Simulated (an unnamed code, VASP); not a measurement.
**One calculation of SiC, two programs**

```xyz
2
Lattice="0.0000 2.1842 2.1566 2.1842 0.0000 2.1566 2.1842 2.1842 0.0000" Properties=species:S:1:pos:R:3 pbc="T T T"
Si    0.0000    0.0000    0.0000
C     1.0921    1.0921    1.0783
```

Change from the starting cell: strained cell.

Alike in both runs: functional PBEsol; k mesh 10 × 10 × 10; occupations gaussian, width 0.02 eV; no spin polarisation.

The unnamed code relaxed the structure, and its values are those at the end. VASP's run is a single point on that final structure, the one shown.

|  | VASP | unnamed code |
| --- | --- | --- |
| version | VASP 6.6.1 | unnamed code |
| potentials or method | VASP PAW PBE potentials, release 64 (Si, C) | scalar-relativistic, plane waves, PAW |
| plane-wave cutoff (eV) | 600 | 420 |
| valence electrons in the cell | 8 | 8 |

The unnamed code gave:

- gap on the k mesh at the Fermi level (eV): 1.11
- least direct gap on the mesh (eV): 4.44
- pressure (GPa): 1.0

Task: What did VASP give for the same quantities?

Result: gap on the k mesh at the Fermi level (eV): 1.10; least direct gap on the mesh (eV): 4.43; pressure (GPa): 1.3.

VASP's potentials were made for PBE, not for PBEsol. With one functional, cell and mesh, what is left measures potentials, basis and numerics. The unnamed code's warnings: stress scf threshold loose.

Time and hardware:

|  | unnamed code | VASP |
| --- | --- | --- |
| wall time | 0.68 s | not given |
| run on | 4 threads | 1 core |
| processor | Intel Xeon 6975P-C (Granite Rapids) | Intel Xeon 8259CL |
| launch command | `dft run input.yaml --threads 4 --pin off --max-ram 8192MiB --backend cpu --events-out ev --progress --plain --runs-dir out` | `mpirun -np 1 vasp_std > vasp.out` |

Each time is that of a single run on a host shared with other jobs, which can slow it. The unnamed code's time covers its whole relaxation. The unnamed code was a development build.
